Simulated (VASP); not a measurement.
Wanted: the native input for a VASP 6.6.1 run.

```yaml
Task: single point
Functional: PBE
Potentials_or_basis: VASP PAW PBE potentials, release 64 (Se)
Cutoff: 520 eV
k_mesh: 15 × 15 × 15
Occupations: fermi-dirac, width 0.0612256 eV
Spin: no spin polarisation
Dipole_correction: no
Further_INCAR_settings: ALGO = Normal; EDIFF = 1e-06; NBANDS = 13
```

The structure of Se lies in POSCAR:

```
Se
1.0
    0.0000000000      3.1664636212      3.1664636212
    3.1664636212      0.0000000000      3.1664636212
    3.1664636212      3.1664636212      0.0000000000
Se
2
Direct
    0.0000000000      0.0000000000      0.0000000000
    0.2500000000      0.2500000000      0.2500000000
```

This isn't the form of Se at room conditions, which is trigonal, of chains.

One way to write it, as run:

INCAR

```
SYSTEM = Se
  ALGO = Normal
  EDIFF = 1E-6
  ENCUT = 520
  GGA = PE
  ISIF = 2
  ISMEAR = -1
  LASPH = .TRUE.
  LCHARG = .TRUE.
  LELF = .TRUE.
  LREAL = .FALSE.
  LVHAR = .TRUE.
  LWAVE = .FALSE.
  NBANDS = 13
  NELM = 80
  PREC = Accurate
  SIGMA = 0.06122561905347299
```

KPOINTS

```
k-points
0
G
  15 15 15
  0 0 0
```

Potentials or basis: VASP PAW PBE potentials, release 64 (Se).

Run with:

```sh
$ cat potpaw_PBE.64/Se/POTCAR > POTCAR
$ mpirun -np 1 vasp_std > vasp.out
```

Results of the run:

The pressure is 0.0 GPa. The band gap on the k mesh is zero (bands 6 and 7 overlap by 1.04 eV).

It took 110 s on 1 thread of Intel(R) Xeon(R) Platinum 8259CL CPU @ 2.50GHz (Skylake/Cascade Lake), with other jobs on the host, peak memory 0.24 GiB.
